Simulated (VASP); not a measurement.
# TiC (Fm-3m) in VASP: further runs

Runs on TiC. Level: LDA. Tasks: relaxation of cell and atoms, single point.

All numbers are computed with VASP 6.6.1; they aren't measurements. Logs are shortened: lines on timing, memory, paths and dates and some standing lists are left out, and cuts for length are marked.

## (1) The cell of the first run

It takes space group Fm-3m (No. 225, cubic). The conventional cell has a = 4.319 Å, b = 4.319 Å, c = 4.319 Å, α = 90.00°, β = 90.00°, γ = 90.00°. Within 2.9 Å of Ti (site symmetry m-3m) lie 6 C at 2.16 Å. C (site symmetry m-3m) has 6 Ti at 2.16 Å within 2.9 Å.

## (2) Relaxation of cell and atoms, LDA, target pressure 30 GPa, at which the enthalpy is minimised

INCAR reads:

```
SYSTEM = TiC
PREC     = Accurate       ! precision mode
ENCUT    = 600            ! plane-wave cutoff, eV
EDIFF    = 1E-7           ! SCF threshold, eV
ISMEAR   = -1             ! smearing method
SIGMA    = 0.1            ! smearing width, eV
LREAL    = .FALSE.        ! projectors in reciprocal space
LASPH    = .TRUE.         ! aspherical terms in the spheres
NELM     = 120            ! most SCF steps
ALGO     = Normal         ! electronic algorithm
ISIF     = 3              ! what is computed and relaxed
LWAVE    = .FALSE.        ! write WAVECAR
LCHARG   = .FALSE.        ! write CHGCAR
GGA      = CA             ! functional
IBRION   = 2              ! ionic algorithm
NSW      = 80             ! ionic steps
EDIFFG   = -0.01          ! ionic threshold
PSTRESS  = 300.0        
GGA_COMPAT= .FALSE.      
NELMIN   = 4
```

KPOINTS reads:

```
regular mesh
0
G
  11 11 11
  0 0 0
```

POSCAR reads:

```
TiC
1.0
    0.0000000000      2.1593000000      2.1593000000
    2.1593000000      0.0000000000      2.1593000000
    2.1593000000      2.1593000000      0.0000000000
Ti C
1 1
Direct
    0.0000000000      0.0000000000      0.0000000000
    0.5000000000      0.5000000000      0.5000000000
```

Potentials or basis: VASP PAW LDA potentials, release 64 (Ti_sv, C).

Run with:

```console
$ cat potpaw_LDA.64/Ti_sv/POTCAR potpaw_LDA.64/C/POTCAR > POTCAR
$ mpirun -np 1 vasp_std > vasp.out
```

OUTCAR:

```text
SYSTEM = TiC
   PREC = Accurate
   ENCUT = 600
   EDIFF = 1E-7
   ISMEAR = -1
   LREAL = .FALSE.
   LASPH = .TRUE.
   NELM = 120
   ISIF = 3
   GGA = CA
   IBRION = 2
   NSW = 80
   EDIFFG = -0.01
   PSTRESS = 300.0
   NELMIN = 4

 ion  position               nearest neighbor table
   1  0.000  0.000  0.000-   2 2.16   2 2.16   2 2.16   2 2.16   2 2.16   2 2.16
   2  0.500  0.500  0.500-   1 2.16   1 2.16   1 2.16   1 2.16   1 2.16   1 2.16

  LATTYP: Found a face centered cubic cell.
 ALAT       =     4.3186000000

  Lattice vectors:

 A1 = (   0.0000000000,   2.1593000000,   2.1593000000)
 A2 = (   2.1593000000,   0.0000000000,   2.1593000000)
 A3 = (   2.1593000000,   2.1593000000,   0.0000000000)

Analysis of symmetry for initial positions (statically):
=====================================================================
 Subroutine PRICEL returns:
 Original cell was already a primitive cell.

 Routine SETGRP: Setting up the symmetry group for a
 face centered cubic supercell.

 Subroutine GETGRP returns: Found 48 space group operations
 (whereof 48 operations were pure point group operations)
 out of a pool of 48 trial point group operations.

The static configuration has the point symmetry O_h .

Analysis of symmetry for dynamics (positions and initial velocities):
=====================================================================
 Subroutine PRICEL returns:
 Original cell was already a primitive cell.

 Routine SETGRP: Setting up the symmetry group for a
 face centered cubic supercell.

 Subroutine GETGRP returns: Found 48 space group operations
 (whereof 48 operations were pure point group operations)
 out of a pool of 48 trial point group operations.

The dynamic configuration has the point symmetry O_h .

 Subroutine INISYM returns: Found 48 space group operations
 (whereof 48 operations are pure point group operations),
 and found     1 'primitive' translations

----------------------------------------------------------------------------------------

                                     Primitive cell

  volume of cell :      20.1358

  direct lattice vectors                    reciprocal lattice vectors
     0.000000000  2.159300000  2.159300000    -0.231556523  0.231556523  0.231556523
     2.159300000  0.000000000  2.159300000     0.231556523 -0.231556523  0.231556523
     2.159300000  2.159300000  0.000000000     0.231556523  0.231556523 -0.231556523

  length of vectors
     3.053711345  3.053711345  3.053711345     0.401067663  0.401067663  0.401067663

  position of ions in fractional coordinates (direct lattice)
     0.000000000  0.000000000  0.000000000
     0.500000000  0.500000000  0.500000000

  ion indices of the primitive-cell ions
   primitive index   ion index
                 1           1
                 2           2

----------------------------------------------------------------------------------------

 KPOINTS: regular mesh

Automatic generation of k-mesh.
 Grid dimensions read from file:
 generate k-points for:   11   11   11

 Generating k-lattice:

  Cartesian coordinates                     Fractional coordinates (reciprocal lattice)
    -0.021050593  0.021050593  0.021050593     0.090909091  0.000000000  0.000000000
     0.021050593 -0.021050593  0.021050593     0.000000000  0.090909091  0.000000000
     0.021050593  0.021050593 -0.021050593     0.000000000  0.000000000  0.090909091

  Length of vectors
     0.036460697  0.036460697  0.036460697

  Shift w.r.t. Gamma in fractional coordinates (k-lattice)
     0.000000000  0.000000000  0.000000000

 Subroutine IBZKPT returns following result:
 ===========================================

 Found     56 irreducible k-points:

 Following reciprocal coordinates:
            Coordinates               Weight
  0.000000  0.000000  0.000000      1.000000
  0.090909  0.000000  0.000000      8.000000
  0.181818  0.000000  0.000000      8.000000
  0.272727  0.000000  0.000000      8.000000
  0.363636  0.000000  0.000000      8.000000
  0.454545  0.000000  0.000000      8.000000
[... 16 lines left out ...]
 -0.272727  0.181818  0.000000     24.000000
 -0.181818  0.181818  0.000000     12.000000
 [... further k-points ...]
   k-points           NKPTS =     56   k-points in BZ     NKDIM =     56   number of bands    NBANDS=     12
   number of dos      NEDOS =    301   number of ions     NIONS =      2
   total plane-waves  NPLWV =  13824
   dimension x,y,z NGX =    24 NGY =   24 NGZ =   24
   dimension x,y,z NGXF=    48 NGYF=   48 NGZF=   48
   ions per type =               1   1
   NGX,Y,Z   is equivalent  to a cutoff of  13.07, 13.07, 13.07 a.u.
   NGXF,Y,Z  is equivalent  to a cutoff of  26.13, 26.13, 26.13 a.u.
 SYSTEM =  TiC
   PREC   = accura    normal or accurate (medium, high low for compatibility)
   ISTART =      0    job   : 0-new  1-cont  2-samecut
   ICHARG =      2    charge: 1-file 2-atom 10-const
   ISPIN  =      1    spin polarized calculation?
   LNONCOLLINEAR =      F non collinear calculations
   LSORBIT =      F    spin-orbit coupling
   LASPH  =      T    aspherical Exc in radial PAW
   ENCUT  =  600.0 eV  44.10 Ry    6.64 a.u.   6.10  6.10  6.10*2*pi/ulx,y,z
   NELM   =    120;   NELMIN=  4; NELMDL= -5     # of ELM steps
   EDIFF  = 0.1E-06   stopping-criterion for ELM
   LREAL  =      F    real-space projection
   EDIFFG = -.1E-01   stopping-criterion for IOM
   NSW    =     80    number of steps for IOM
   IBRION =      2    ionic relax: 0-MD 1-quasi-New 2-CG
   NFREE  =      1    steps in history (QN), initial steepest desc. (CG)
   ISIF   =      3    stress and relaxation
   ISYM   =      2    0-nonsym 1-usesym 2-fastsym
   POTIM  = 0.5000    time-step for ionic-motion
   TEBEG  =    0.0;   TEEND  =   0.0 temperature during run
   PSTRESS=  300.0 pullay stress
   NELECT =      16.0000    total number of electrons
   NUPDOWN=      -1.0000    fix difference up-down
   EMIN   =  10.00;   EMAX   =-10.00  energy-range for DOS
   EFERMI =   0.00;   METHOD = LEGACY
   ISMEAR =    -1;   SIGMA  =   0.10  broadening in eV -4-tet -1-fermi 0-gaus
   EFERMI_NEDOS =   21; number of points for ismear=-14 and -15
   IALGO  =     38    algorithm
   IMIX   =      4    mixing-type and parameters
     AMIX     =   0.40;   BMIX     =  1.00
     AMIX_MAG =   1.60;   BMIX_MAG =  1.00
  volume/ion in A,a.u.               =      10.07        67.94
  Fermi-wavevector in a.u.,A,eV,Ry     =   1.516323  2.865436 31.283015  2.299237
  Thomas-Fermi vector in A             =   2.625728
   LORBIT       =      0    0 simple, 1 ext, 2 COOP (PROOUT), +10 PAW based schemes
   GGA     = CA    functional components
   LHFCALC =     F    Hartree Fock is set to
   AEXX    =    0.0000 exact exchange contribution
   IVDW    =     0    specifies the selected vdW correction
   LEPSILON=     F    determine dielectric tensor
   LRPA    =     F    only Hartree local field effects (RPA)
 conjugate gradient relaxation of ions
 non-spin polarized calculation
  energy-cutoff  :      600.00
  volume of cell :       20.14
 maximum number of plane-waves:       684
   NGX = 13   NGY = 13   NGZ = 13

--------------------------------------- Ionic step        1  -------------------------------------------

 number of electron      16.0000002 magnetization

 Free energy of the ion-electron system (eV)
  ---------------------------------------------------
  ext. energy  EPLUGINS =         0.00000000
  ---------------------------------------------------
  free energy    TOTEN  =       -20.52133691 eV

  energy without entropy =      -20.51094665  energy(sigma->0) =      -20.51614178

 E-fermi :   9.3432     XC(G=0): -13.0225

 val. band max:        9.2969290226   @ k =   0.4545   0.4545   0.0000
 cond. band min:       9.4717081261   @ k =   0.3636   0.2727   0.0000
 fundamental gap:      0.1747791036
 Fermi energy:         9.3431673394

 k-point     1 :       0.0000    0.0000    0.0000
  band No.  band energies     occupation
      1     -46.5147      2.00000
      2     -22.9167      2.00000
      3     -22.9167      2.00000
      4     -22.9167      2.00000
      5      -2.9132      2.00000
      6       9.9709      0.00375
      7       9.9709      0.00375
      8       9.9709      0.00375
      9      11.0363      0.00000
     10      11.0363      0.00000
     11      11.0363      0.00000
     12      11.0684      0.00000

 k-point     2 :       0.0909    0.0000    0.0000
  band No.  band energies     occupation
      1     -46.5083      2.00000
      2     -22.9606      2.00000
      3     -22.9208      2.00000
      4     -22.9208      2.00000
      5      -2.7238      2.00000
      6       9.1812      1.66961
      7       9.4765      0.41731
      8       9.4765      0.41731
      9      10.3220      0.00011
     10      10.3220      0.00011
     11      11.4189      0.00000
     12      12.5517      0.00000
[... 473 lines left out ...]
  FREE ENERGIE OF THE ION-ELECTRON SYSTEM (eV)
  ---------------------------------------------------
  free  energy   TOTEN  =       -20.4092086802 eV

  energy  without entropy=      -20.3995296526  energy(sigma->0) =      -20.40436917

  enthalpy is  TOTEN    =       -17.0833879438 eV   P V=        3.3258207365

--------------------------------------- Ionic step        5  -------------------------------------------

 number of electron      16.0000000 magnetization

 Free energy of the ion-electron system (eV)
  ---------------------------------------------------
  ext. energy  EPLUGINS =         0.00000000
  ---------------------------------------------------
  free energy    TOTEN  =       -20.40065379 eV

  energy without entropy =      -20.39098641  energy(sigma->0) =      -20.39582010

 E-fermi :  10.9699     XC(G=0): -13.6946

 val. band max:       10.7374788164   @ k =   0.3636   0.3636   0.0000
 cond. band min:      11.0276412616   @ k =   0.4545   0.4545   0.0000
 fundamental gap:      0.2901624452
 Fermi energy:        10.9698936913

 k-point     1 :       0.0000    0.0000    0.0000
  band No.  band energies     occupation
      1     -44.5634      2.00000
      2     -20.8660      2.00000
      3     -20.8660      2.00000
      4     -20.8660      2.00000
      5      -1.8767      2.00000
      6      11.6036      0.00353
      7      11.6036      0.00353
      8      11.6036      0.00353
      9      12.8082      0.00000
     10      12.8082      0.00000
     11      12.8082      0.00000
     12      12.9489      0.00000

 k-point     2 :       0.0909    0.0000    0.0000
  band No.  band energies     occupation
      1     -44.5523      2.00000
      2     -20.9368      2.00000
      3     -20.8721      2.00000
      4     -20.8721      2.00000
      5      -1.6532      2.00000
      6      10.7187      1.84993
      7      11.0559      0.59447
      8      11.0559      0.59447
      9      12.0285      0.00005
     10      12.0285      0.00005
     11      13.2870      0.00000
     12      14.6079      0.00000
[... 352 lines left out ...]
 POSITION                                       TOTAL-FORCE (eV/Angst)
 -----------------------------------------------------------------------------------
      0.00000      0.00000      0.00000        -0.000000     -0.000000      0.000000
      2.06906      2.06906      2.06906         0.000000      0.000000     -0.000000
 -----------------------------------------------------------------------------------
    total drift:                                0.000000     -0.000000     -0.000000

  FREE ENERGIE OF THE ION-ELECTRON SYSTEM (eV)
  ---------------------------------------------------
  free  energy   TOTEN  =       -20.4006537921 eV

  energy  without entropy=      -20.3909864118  energy(sigma->0) =      -20.39582010

  enthalpy is  TOTEN    =       -17.0835303123 eV   P V=        3.3171234798

 reached required accuracy - stopping structural energy minimisation
```

Wall time 53 s (1 thread of Intel Xeon 8481C, shared host); peak memory 0.15 GiB.

Results:

```
Free energy                                                : -20.4007 eV
Relaxed volume                                             : 8.86 Å³/atom
Relaxed cell                                               : a = 2.926 Å, b = 2.926 Å, c = 2.926 Å, α = 60.00°, β = 60.00°, γ = 60.00°
Space group after relaxing (to 0.1 Å)                      : Fm-3m (No. 225)
Energy change on relaxing (the run minimises the enthalpy) : +60.3 meV/atom
Ionic steps                                                : 5
Pressure after relaxing                                    : 30.0 GPa
Band gap on the k mesh                                     : zero (bands 8 and 9 overlap by 1.09 eV)
```

Step by step:
```
step  energy change (eV)  largest force (eV/Å)  pressure (GPa)  volume (Å³)
   1              0.0000                0.0000           -9.91        20.14
   2              2.5528                0.0000          192.02        13.68
   3              0.0848                0.0000           25.55        17.92
   4              0.1121                0.0000           28.98        17.76
   5              0.1207                0.0000           30.01        17.72
```

Final structure:
```cif
data_structure
_symmetry_space_group_name_H-M 'P 1'
_symmetry_Int_Tables_number 1
_cell_length_a 2.9261
_cell_length_b 2.9261
_cell_length_c 2.9261
_cell_angle_alpha 60.000
_cell_angle_beta 60.000
_cell_angle_gamma 60.000
_cell_volume 17.72
loop_
_atom_site_label
_atom_site_type_symbol
_atom_site_fract_x
_atom_site_fract_y
_atom_site_fract_z
_atom_site_occupancy
Ti1 Ti 0.00000 0.00000 0.00000 1
C1 C 0.50000 0.50000 0.50000 1
```

Levels at points of the mesh, in eV from the Fermi level:
```
           k point  band 5  band 6  band 7  band 8  band 9  band 10  band 11  band 12
(0.00, 0.00, 0.00)  -12.85    0.63    0.63    0.63    1.84     1.84     1.84     1.98
```

Caveat: the cell is relaxed towards a set pressure, so the run minimises the enthalpy, not the energy.

## (3) Single point, LDA

This run uses another cell than the first one, of 9.35 Å³/atom.

INCAR reads:

```
SYSTEM = TiC
  PREC = Accurate
  ENCUT = 600
  EDIFF = 1E-6
  ISMEAR = -1
  SIGMA = 0.1
  LREAL = .False.
  LASPH = .True.
  NELM = 120
  ALGO = Normal
  ISIF = 2
  LWAVE = .False.
  LCHARG = .True.
  LELF = .True.
  LVHAR = .True.
  NBANDS = 15
  GGA_COMPAT = .False.
```

KPOINTS reads:

```
regular mesh
0
Gamma
  11 11 11
  0 0 0
```

POSCAR reads:

```
TiC
1.0
    0.0000000000      2.1070662263      2.1070662263
    2.1070662263      0.0000000000      2.1070662263
    2.1070662263      2.1070662263      0.0000000000
Ti C
1 1
Direct
    0.0000000000      0.0000000000      0.0000000000
    0.5000000000      0.5000000000      0.5000000000
```

Potentials or basis: VASP PAW LDA potentials, release 64 (Ti_sv, C).

Run with:

```console
$ cat potpaw_LDA.64/Ti_sv/POTCAR potpaw_LDA.64/C/POTCAR > POTCAR
$ mpirun -np 1 vasp_std > vasp.out
```

Run time: 21 s. Hardware: 1 thread of Intel Xeon 8481C, shared host; peak memory 0.14 GiB.

It converged, with:

```
Free energy            : -20.5218 eV
Pressure               : 10.6 GPa
Band gap on the k mesh : zero (bands 8 and 9 overlap by 1.08 eV)
```

Levels at points of the mesh, in eV from the Fermi level:
| k point | band 5 | band 6 | band 7 | band 8 | band 9 | band 10 | band 11 | band 12 |
| --- | --- | --- | --- | --- | --- | --- | --- | --- |
| (0.00, 0.00, 0.00) | -12.60 | 0.64 | 0.64 | 0.64 | 1.78 | 1.78 | 1.78 | 1.87 |

Caveat: the cell stands under pressure.

The gap in the log of VASP goes by the Fermi energy; the results here count the filled bands.